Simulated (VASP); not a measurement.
A run of VASP 6.6.1 is set up as follows.

The input INCAR:

```
SYSTEM = MgZnTe2
ALGO = Normal ; EDIFF = 1E-6
ENCUT = 600 ; GGA = PE
GGA_COMPAT = .False. ; ISIF = 2
ISMEAR = 0 ; LASPH = .True.
LCHARG = .True. ; LELF = .True.
LREAL = .False. ; LVHAR = .True.
LWAVE = .False. ; NBANDS = 36
NELM = 120 ; PREC = Accurate
SIGMA = 0.1
```

File KPOINTS:

```
k-points
0
Gamma
  4 2 2
  0 0 0
```

Contents of POSCAR:

```
MgZnTe2
1.0
    0.0001485748      4.4967065938     -0.0011679159
   -0.0003548158     -0.0019057293      6.3344924944
    8.9914901751      0.0003070508      0.0000981102
Mg Zn Te
2 2 4
Direct
    0.4993876595      0.4998929621      0.2504791275
    0.5003373345      0.5000493698      0.7506805209
    0.0010708577      1.0003652127     -0.0006423161
   -0.0011986887      1.0000217352      0.4993106316
   -0.0005619991      0.7638488035      0.2495343761
    0.0003402095      0.7639183694      0.7495843297
    0.5012797086      0.2359909960      0.0005044672
    0.4993449181      0.2359125511      0.5005488629
```

Potentials or basis: VASP PAW PBE potentials, release 64 (Mg, Zn, Te).

Command:

```bash
$ cat potpaw_PBE.64/Mg/POTCAR potpaw_PBE.64/Zn/POTCAR potpaw_PBE.64/Te/POTCAR > POTCAR
$ mpirun -np 1 vasp_std > vasp.out
```

Estimate the band gap on the k mesh.

1.45 eV.

Estimate the pressure.

0.0 GPa.

What does it give for the largest force?

0.016 eV/Å.

Forces on the atoms (eV/Å):
```
Mg   0.005 -0.001  0.003
Mg  -0.007 -0.003  0.000
Zn   0.006  0.000 -0.013
Zn   0.007  0.008 -0.004
Te  -0.001  0.005 -0.006
Te   0.004  0.001 -0.006
Te  -0.007 -0.008  0.011
Te  -0.007 -0.003  0.014
```

Caveat: the k points lie up to 0.50 Å⁻¹ apart; spin-orbit coupling is left out, which moves the levels of the heavy elements. A k mesh can miss the band edges.

The PBE single point behind this (8 atoms in its input) took 2.4 min of wall time on one MPI rank of Intel Xeon 6975P-C. The host was shared with other jobs.
